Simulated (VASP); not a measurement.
# CoO (I4/mmm) in VASP: further runs

Runs on CoO. Level: RPBE+D3(BJ). Tasks: single point.

All numbers are computed with VASP 6.6.1; they aren't measurements. Logs are shortened: lines on timing, memory, paths and dates and some standing lists are left out, and cuts for length are marked.

**1. The cell of the first run**

The structure is tetragonal, space group I4/mmm (No. 139). Conventional cell: a = 3.016 Å, b = 3.016 Å, c = 4.214 Å, α = 90.00°, β = 90.00°, γ = 90.00°. Co (site symmetry 4/mmm) has 6 O at 2.11 to 2.13 Å within 2.8 Å. O (site symmetry 4/mmm) has 6 Co at 2.11 to 2.13 Å within 2.8 Å.

**2. Single point, RPBE+D3(BJ), collinear spin, ferromagnetic start**

INCAR

```
ALGO = Normal ; EDIFF = 1E-6
ENCUT = 600 ; GGA = RP
GGA_COMPAT = False ; ISIF = 2
ISMEAR = 1 ; ISPIN = 2
IVDW = 12 ; LASPH = True
LCHARG = True ; LELF = True
LMAXMIX = 4 ; LORBIT = 11
LREAL = False ; LVHAR = True
LWAVE = False ; MAGMOM = 2.01 0.08
NBANDS = 18 ; NELM = 200
NUPDOWN = 2.0 ; PREC = Accurate
SIGMA = 0.2
```

KPOINTS

```
k-points
0
Gamma
  6 6 6
```

POSCAR

```
CoO
1.0
   -1.5080000000      1.5080000000      2.1072475400
    1.5080000000     -1.5080000000      2.1072475400
    1.5080000000      1.5080000000     -2.1072475400
Co O
1 1
Direct
    0.0000000000      0.0000000000      0.0000000000
    0.5000000000      0.5000000000      0.0000000000
```

Potentials or basis: VASP PAW PBE potentials, release 64 (Co, O).

Command:

```
$ cat potpaw_PBE.64/Co/POTCAR potpaw_PBE.64/O/POTCAR > POTCAR
$ mpirun -np 1 vasp_std > vasp.out
```

OUTCAR:

```text
EDIFF = 1E-6
   ENCUT = 600
   GGA = RP
   ISIF = 2
   ISMEAR = 1
   ISPIN = 2
   IVDW = 12
   LASPH = True
   LORBIT = 11
   LREAL = False
   NELM = 200
   NUPDOWN = 2.0
   PREC = Accurate
 IVDW          = 12

 ion  position               nearest neighbor table
   1  0.000  0.000  0.000-   2 2.11   2 2.11   2 2.13   2 2.13   2 2.13   2 2.13
   2  0.500  0.500  0.000-   1 2.11   1 2.11   1 2.13   1 2.13   1 2.13   1 2.13

  LATTYP: Found a body centered tetragonal cell.
 ALAT       =     3.0160000000
 C/A-ratio  =     1.3973790053

  Lattice vectors:

 A1 = (  -1.5080000000,   1.5080000000,   2.1072475400)
 A2 = (   1.5080000000,  -1.5080000000,   2.1072475400)
 A3 = (   1.5080000000,   1.5080000000,  -2.1072475400)

Analysis of symmetry for initial positions (statically):
=====================================================================
 Subroutine PRICEL returns:
 Original cell was already a primitive cell.

 Routine SETGRP: Setting up the symmetry group for a
 body centered tetragonal supercell.

 Subroutine GETGRP returns: Found 16 space group operations
 (whereof 16 operations were pure point group operations)
 out of a pool of 16 trial point group operations.

The static configuration has the point symmetry D_4h.

Analysis of symmetry for dynamics (positions and initial velocities):
=====================================================================
 Subroutine PRICEL returns:
 Original cell was already a primitive cell.

 Routine SETGRP: Setting up the symmetry group for a
 body centered tetragonal supercell.

 Subroutine GETGRP returns: Found 16 space group operations
 (whereof 16 operations were pure point group operations)
 out of a pool of 16 trial point group operations.

The dynamic configuration has the point symmetry D_4h.

Analysis of structural, dynamic, and magnetic symmetry:
=====================================================================
 Subroutine PRICEL returns:
 Original cell was already a primitive cell.

 Routine SETGRP: Setting up the symmetry group for a
 body centered tetragonal supercell.

 Subroutine GETGRP returns: Found 16 space group operations
 (whereof 16 operations were pure point group operations)
 out of a pool of 16 trial point group operations.

The overall configuration has the point symmetry D_4h.

 Subroutine INISYM returns: Found 16 space group operations
 (whereof 16 operations are pure point group operations),
 and found     1 'primitive' translations

----------------------------------------------------------------------------------------

                                     Primitive cell

  volume of cell :      19.1681

  direct lattice vectors                    reciprocal lattice vectors
    -1.508000000  1.508000000  2.107247540     0.000000000  0.331564987  0.237276348
     1.508000000 -1.508000000  2.107247540     0.331564987  0.000000000  0.237276348
     1.508000000  1.508000000 -2.107247540     0.331564987  0.331564987  0.000000000

  length of vectors
     2.998102766  2.998102766  2.998102766     0.407719764  0.407719764  0.468903701

  position of ions in fractional coordinates (direct lattice)
     0.000000000  0.000000000  0.000000000
     0.500000000  0.500000000  0.000000000

  ion indices of the primitive-cell ions
   primitive index   ion index
                 1           1
                 2           2

----------------------------------------------------------------------------------------

 KPOINTS: k-points

Automatic generation of k-mesh.
 Grid dimensions read from file:
 generate k-points for:    6    6    6

 Generating k-lattice:

  Cartesian coordinates                     Fractional coordinates (reciprocal lattice)
     0.000000000  0.055260831  0.039546058     0.166666667  0.000000000 -0.000000000
     0.055260831  0.000000000  0.039546058     0.000000000  0.166666667 -0.000000000
     0.055260831  0.055260831  0.000000000     0.000000000  0.000000000  0.166666667

  Length of vectors
     0.067953294  0.067953294  0.078150617

  Shift w.r.t. Gamma in fractional coordinates (k-lattice)
     0.000000000  0.000000000  0.000000000

 Subroutine IBZKPT returns following result:
 ===========================================

 Found     30 irreducible k-points:

 Following reciprocal coordinates:
            Coordinates               Weight
  0.000000  0.000000  0.000000      1.000000
  0.166667  0.000000  0.000000      8.000000
  0.333333  0.000000 -0.000000      8.000000
  0.500000  0.000000 -0.000000      4.000000
  0.166667  0.166667 -0.000000      8.000000
  0.333333  0.166667  0.000000     16.000000
[... 16 lines left out ...]
 -0.333333 -0.333333  0.166667      8.000000
 -0.166667 -0.333333  0.166667      8.000000
 [... further k-points ...]
   k-points           NKPTS =     30   k-points in BZ     NKDIM =     30   number of bands    NBANDS=     18
   number of dos      NEDOS =    301   number of ions     NIONS =      2
   total plane-waves  NPLWV =  13824
   dimension x,y,z NGX =    24 NGY =   24 NGZ =   24
   dimension x,y,z NGXF=    48 NGYF=   48 NGZF=   48
   ions per type =               1   1
   NGX,Y,Z   is equivalent  to a cutoff of  13.31, 13.31, 13.31 a.u.
   NGXF,Y,Z  is equivalent  to a cutoff of  26.62, 26.62, 26.62 a.u.
 SYSTEM =  unknown system
   PREC   = accura    normal or accurate (medium, high low for compatibility)
   ISTART =      0    job   : 0-new  1-cont  2-samecut
   ICHARG =      2    charge: 1-file 2-atom 10-const
   ISPIN  =      2    spin polarized calculation?
   LNONCOLLINEAR =      F non collinear calculations
   LSORBIT =      F    spin-orbit coupling
   LASPH  =      T    aspherical Exc in radial PAW
   ENCUT  =  600.0 eV  44.10 Ry    6.64 a.u.   5.99  5.99  5.99*2*pi/ulx,y,z
   NELM   =    200;   NELMIN=  2; NELMDL= -5     # of ELM steps
   EDIFF  = 0.1E-05   stopping-criterion for ELM
   LREAL  =      F    real-space projection
   EDIFFG = 0.1E-04   stopping-criterion for IOM
   NSW    =      0    number of steps for IOM
   IBRION =     -1    ionic relax: 0-MD 1-quasi-New 2-CG
   NFREE  =      0    steps in history (QN), initial steepest desc. (CG)
   ISIF   =      2    stress and relaxation
   ISYM   =      2    0-nonsym 1-usesym 2-fastsym
   POTIM  = 0.5000    time-step for ionic-motion
   TEBEG  =    0.0;   TEEND  =   0.0 temperature during run
   PSTRESS=    0.0 pullay stress
   NELECT =      15.0000    total number of electrons
   NUPDOWN=       2.0000    fix difference up-down
   EMIN   =  10.00;   EMAX   =-10.00  energy-range for DOS
   EFERMI =   0.00;   METHOD = LEGACY
   ISMEAR =     1;   SIGMA  =   0.20  broadening in eV -4-tet -1-fermi 0-gaus
   EFERMI_NEDOS =   21; number of points for ismear=-14 and -15
   IALGO  =     38    algorithm
   IMIX   =      4    mixing-type and parameters
     AMIX     =   0.40;   BMIX     =  1.00
     AMIX_MAG =   1.60;   BMIX_MAG =  1.00
  volume/ion in A,a.u.               =       9.58        64.68
  Fermi-wavevector in a.u.,A,eV,Ry     =   1.508618  2.850874 30.965868  2.275927
  Thomas-Fermi vector in A             =   2.619048
   LORBIT       =     11    0 simple, 1 ext, 2 COOP (PROOUT), +10 PAW based schemes
   GGA     = RP    functional components
   LHFCALC =     F    Hartree Fock is set to
   AEXX    =    0.0000 exact exchange contribution
   IVDW    =    12    specifies the selected vdW correction
   LEPSILON=     F    determine dielectric tensor
   LRPA    =     F    only Hartree local field effects (RPA)
 spin polarized calculation
 Methfessel and Paxton  Order N= 1 SIGMA  =   0.20
  energy-cutoff  :      600.00
  volume of cell :       19.17
 maximum number of plane-waves:       650
   NGX = 11   NGY = 11   NGZ = 11

 number of electron      15.0000006 magnetization       1.9999940

 Free energy of the ion-electron system (eV)
  ---------------------------------------------------
  ext. energy  EPLUGINS =         0.00000000
  ---------------------------------------------------
  free energy    TOTEN  =       -12.07492510 eV

  energy without entropy =      -12.05352765  energy(sigma->0) =      -12.06779262

 E-fermi :   8.1745     XC(G=0): -12.2785

 val. band max:        8.1696404875   @ k =   0.1667   0.1667   0.1667
 cond. band min:       7.8547895133   @ k =   0.3333   0.3333  -0.0000
 fundamental gap:     -0.3148509742
 Fermi energy:         7.8369556169

 spin component 1

 k-point     1 :       0.0000    0.0000    0.0000
  band No.  band energies     occupation
      1     -12.2759      1.00000
      2       4.8759      1.00000
      3       4.9133      1.00000
      4       4.9133      1.00000
      5       5.4256      1.00000
      6       5.4348      1.00000
[... 10 lines left out ...]
     17      30.3745      0.00000
     18      33.0931      0.00000
[... 463 lines left out ...]
 k-point    24 :      -0.1667   -0.3333    0.1667
  band No.  band energies     occupation
      1     -11.4658      1.00000
      2       1.2963      1.00000
      3       2.9761      1.00000
      4       3.2710      1.00000
      5       5.6866      1.00000
      6       6.1274      1.00000
[... 10 lines left out ...]
     17      36.9778      0.00000
     18      37.7945      0.00000

 [... further k-points ...]

 spin component 2

 k-point     1 :       0.0000    0.0000    0.0000
  band No.  band energies     occupation
      1     -12.1293      1.00000
      2       5.0136      1.00000
      3       5.0703      1.00000
      4       5.0704      1.00000
      5       6.9849      1.00000
      6       6.9851      1.00000
[... 10 lines left out ...]
     17      31.1248      0.00000
     18      33.7960      0.00000
[... 463 lines left out ...]
 k-point    24 :      -0.1667   -0.3333    0.1667
  band No.  band energies     occupation
      1     -11.3184      1.00000
      2       1.6960      1.00000
      3       3.5611      1.00000
      4       3.8616      1.00000
      5       6.9346      1.00000
      6       7.9812      1.02129
[... 10 lines left out ...]
     17      37.3120      0.00000
     18      38.2991      0.00000

 [... further k-points ...]

------------------------ aborting loop because EDIFF is reached ----------------------------------------

 Edisp (eV)   -2.19770

 E8    (eV) :    -1.3043

  FORCE on cell =-STRESS in cart. coord.  units (eV):
  Direction    XX          YY          ZZ          XY          YZ          ZX
  --------------------------------------------------------------------------------------
  -------------------------------------------------------------------------------------
  Total      25.80789    25.80789    25.65236     0.00000    -0.00000     0.00000
  in kB    2157.17253  2157.17253  2144.17249     0.00000    -0.00000     0.00000
  external pressure =     2152.84 kB  Pullay stress =        0.00 kB

 VOLUME and BASIS-vectors are now :
 -----------------------------------------------------------------------------
  energy-cutoff  :      600.00
  volume of cell :       19.17
      direct lattice vectors                 reciprocal lattice vectors
    -1.508000000  1.508000000  2.107247540     0.000000000  0.331564987  0.237276348
     1.508000000 -1.508000000  2.107247540     0.331564987  0.000000000  0.237276348
     1.508000000  1.508000000 -2.107247540     0.331564987  0.331564987  0.000000000

 POSITION                                       TOTAL-FORCE (eV/Angst)
 -----------------------------------------------------------------------------------
      0.00000      0.00000      0.00000         0.000000     -0.000000      0.000000
      0.00000      0.00000      2.10725        -0.000000      0.000000     -0.000000
 -----------------------------------------------------------------------------------
    total drift:                               -0.000000      0.000000     -0.000000

  FREE ENERGIE OF THE ION-ELECTRON SYSTEM (eV)
  ---------------------------------------------------
  free  energy   TOTEN  =       -14.2726292464 eV

  energy  without entropy=      -14.2512317888  energy(sigma->0) =      -14.26549676

 total charge

# of ion       s       p       d       tot
------------------------------------------
    1        0.288   0.345   7.223   7.856
    2        1.563   3.404   0.000   4.967
--------------------------------------------------
tot          1.851   3.749   7.223  12.823

 magnetization (x)

# of ion       s       p       d       tot
------------------------------------------
    1        0.022   0.015   1.871   1.907
    2        0.023   0.044   0.000   0.067
--------------------------------------------------
tot          0.045   0.059   1.871   1.975
```

Run time: 62 s. Hardware: 1 thread of Intel Xeon 8259CL, shared host; peak memory 0.14 GiB.

What came out:

* Free energy: -14.2726 eV
* Pressure: 215.3 GPa
* Net moment: 2.00 μB per cell
* Site moments: Co +1.91; O +0.07 μB
* Valence electrons inside the program's atomic spheres: Co 7.86; O 4.97
* Dispersion energy per atom: -1.099 eV

Caveat: the k points lie up to 0.43 Å⁻¹ apart; three body term missing; the dispersion term is far too large for a dense solid, which distorts pressure and volume; the PAW data sets were made with another functional, which shifts forces and pressure a little; the total moment is fixed, so each spin has its own Fermi level and the state may be an excited one; a cell with one magnetic atom can't hold antiferromagnetic order, which such compounds often take.

**3. Single point, RPBE+D3(BJ), collinear spin, ferromagnetic start**

INCAR

```
PREC = Accurate ; ENCUT = 600
EDIFF = 1E-6 ; ISMEAR = 1
SIGMA = 0.2 ; LREAL = False
LASPH = True ; NELM = 200
ALGO = Normal ; ISIF = 2
LWAVE = False ; LCHARG = True
ISPIN = 2 ; MAGMOM = 2.43 0.2
LORBIT = 11 ; NUPDOWN = 2.5
LMAXMIX = 4 ; GGA = RP
IVDW = 12 ; LELF = True
LVHAR = True ; NBANDS = 18
GGA_COMPAT = False
```

KPOINTS

```
regular mesh
0
Gamma
  6 6 6
```

POSCAR is that of step 2.

Potentials or basis: VASP PAW PBE potentials, release 64 (Co, O).

Command:

```
$ cat potpaw_PBE.64/Co/POTCAR potpaw_PBE.64/O/POTCAR > POTCAR
$ mpirun -np 1 vasp_std > vasp.out
```

It took 67 s on 1 thread of Intel Xeon 8259CL, shared host; peak memory 0.14 GiB.

It converged, with:

| Property | Result |
| --- | --- |
| Free energy | -14.3602 eV |
| Pressure | 218.8 GPa |
| Net moment | 2.50 μB per cell |
| Site moments | Co +2.29; O +0.17 μB |
| Valence electrons inside the program's atomic spheres | Co 7.83; O 4.98 |
| Dispersion energy per atom | -1.099 eV |

Stress tensor (GPa, compression positive):
```
219.20   0.00   0.00
  0.00 219.20   0.00
  0.00   0.00 217.92
```

Caveat: the k points lie up to 0.43 Å⁻¹ apart; three body term missing; the dispersion term is far too large for a dense solid, which distorts pressure and volume; the PAW data sets were made with another functional, which shifts forces and pressure a little; the total moment is fixed, so each spin has its own Fermi level and the state may be an excited one; a cell with one magnetic atom can't hold antiferromagnetic order, which such compounds often take.

**4. Single point, RPBE+D3(BJ), collinear spin, ferromagnetic start**

INCAR

```
SYSTEM = CoO
  ALGO = Normal
  EDIFF = 1E-6
  ENCUT = 600
  GGA = RP
  GGA_COMPAT = .FALSE.
  ISIF = 2
  ISMEAR = 1
  ISPIN = 2
  IVDW = 12
  LASPH = .TRUE.
  LCHARG = .TRUE.
  LELF = .TRUE.
  LMAXMIX = 4
  LORBIT = 11
  LREAL = .FALSE.
  LVHAR = .TRUE.
  LWAVE = .FALSE.
  MAGMOM = 2.8 0.38
  NBANDS = 18
  NELM = 200
  NUPDOWN = 3.0
  PREC = Accurate
  SIGMA = 0.2
```

KPOINTS

```
k-points
0
G
  6 6 6
  0 0 0
```

POSCAR is that of step 3.

Command:

```
$ cat potpaw_PBE.64/Co/POTCAR potpaw_PBE.64/O/POTCAR > POTCAR
$ mpirun -np 1 vasp_std > vasp.out
```

Wall time 58 s (1 thread of Intel Xeon 8259CL, shared host); peak memory 0.14 GiB.

Results (log left out):

| Property | Result |
| --- | --- |
| Free energy | -14.3825 eV |
| Pressure | 222.9 GPa |
| Net moment | 3.00 μB per cell |
| Site moments | Co +2.63; O +0.33 μB |
| Valence electrons inside the program's atomic spheres | Co 7.79; O 5.00 |
| Dispersion energy per atom | -1.099 eV |

Stress tensor (GPa, compression positive):
```
223.28   0.00   0.00
  0.00 223.28   0.00
  0.00   0.00 222.02
```

Caveat: the k points lie up to 0.43 Å⁻¹ apart; three body term missing; the dispersion term is far too large for a dense solid, which distorts pressure and volume; the PAW data sets were made with another functional, which shifts forces and pressure a little; the total moment is fixed, so each spin has its own Fermi level and the state may be an excited one; a cell with one magnetic atom can't hold antiferromagnetic order, which such compounds often take.

**5. The runs side by side**

| fixed moment (μB) | pressure (GPa) | moment (μB) |
| --- | --- | --- |
| 2.0 | 215.3 | 2.00 |
| 2.5 | 218.8 | 2.50 |
| 3.0 | 222.9 | 3.00 |

Alike in all rows: task single point; level RPBE+D3(BJ); potentials or basis VASP PAW PBE potentials, release 64 (Co, O); spin collinear, ferromagnetic start; cell as given; k mesh 6 × 6 × 6; cutoff (eV) 600; smearing methfessel-paxton 0.2 eV.

Caveats: all runs use coarse meshes; three body term missing; the dispersion term is far too large for a dense solid, which distorts pressure and volume; the PAW data sets were made with another functional, which shifts forces and pressure a little; the total moment is fixed, so each spin has its own Fermi level and the state may be an excited one; a cell with one magnetic atom can't hold antiferromagnetic order, which such compounds often take.

Total energies depend on the potentials used, so only differences within one code and one set of settings carry meaning.
